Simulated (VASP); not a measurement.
Write the native input for VASP 6.6.1 that does the following.

```yaml
Task: single point
Functional: HSE06
Potentials_or_basis: VASP PAW PBE potentials, release 64 (In_d, Sb)
Cutoff: 400 eV
k_mesh: 4 × 4 × 4
Occupations: gaussian, width 0.01 eV
Spin: no spin polarisation
Dipole_correction: no
Grid_for_exact_exchange_PRECFOCK: Normal
Further_INCAR_settings: ALGO = Normal; EDIFF = 1e-06; NBANDS = 16
Share_of_exact_exchange: 0.25
Screening_parameter: 0.2079 1/Å
```

InSb:

```
In Sb
1.0
    -0.01670    3.24428    3.27646
     3.24428   -0.01670    3.27646
     3.22759    3.22759    0.00000
In Sb
1 1
Direct
  0.99912 0.99912 0.00088
  0.25088 0.25088 0.24912
```

These files were run (other wordings do the same):

POSCAR

```
InSb
1.0
   -0.0166962996      3.2442842632      3.2764595878
    3.2442842632     -0.0166962996      3.2764595878
    3.2275879637      3.2275879637      0.0000000000
In Sb
1 1
Direct
   -0.0008821845     -0.0008821845      0.0008821845
    0.2508821845      0.2508821845      0.2491178155
```

INCAR.step1

```
PREC = Accurate
ENCUT = 400
EDIFF = 1E-5
ISMEAR = 0
SIGMA = 0.01
LREAL = False
LASPH = True
NELM = 120
ALGO = Normal
ISIF = 2
LWAVE = True
LCHARG = False
GGA = PE
NBANDS = 16
GGA_COMPAT = False
```

INCAR.step2

```
PREC = Accurate
ENCUT = 400
EDIFF = 1E-6
ISMEAR = 0
SIGMA = 0.01
LREAL = False
LASPH = True
NELM = 120
ALGO = Normal
ISIF = 2
LWAVE = False
LCHARG = False
GGA = PE
LHFCALC = True
HFSCREEN = 0.2079
PRECFOCK = Normal
ISTART = 1
NBANDS = 16
GGA_COMPAT = False
```

KPOINTS

```
Automatic mesh
0
Gamma
  4 4 4
```

Potentials or basis: VASP PAW PBE potentials, release 64 (In_d, Sb).

Command:

```console
$ cat potpaw_PBE.64/In_d/POTCAR potpaw_PBE.64/Sb/POTCAR > POTCAR
$ cp INCAR.step1 INCAR
$ mpirun -np 1 vasp_std > vasp.out
$ cp INCAR.step2 INCAR
$ mpirun -np 1 vasp_std > vasp.out
```

It gave:

```json
{
  "Pressure": "0.4 GPa",
  "Largest force": "0.010 eV/Å",
  "Band gap on the k mesh": "0.41 eV"
}
```

Caveat: the PAW data sets were made with another functional, which shifts forces and pressure a little; spin-orbit coupling is left out, which moves the levels of the heavy elements.

Wall time 13 min on 1 thread of Oxide Virtual Turin-like Processor, with other jobs on the host, peak memory 0.26 GiB.
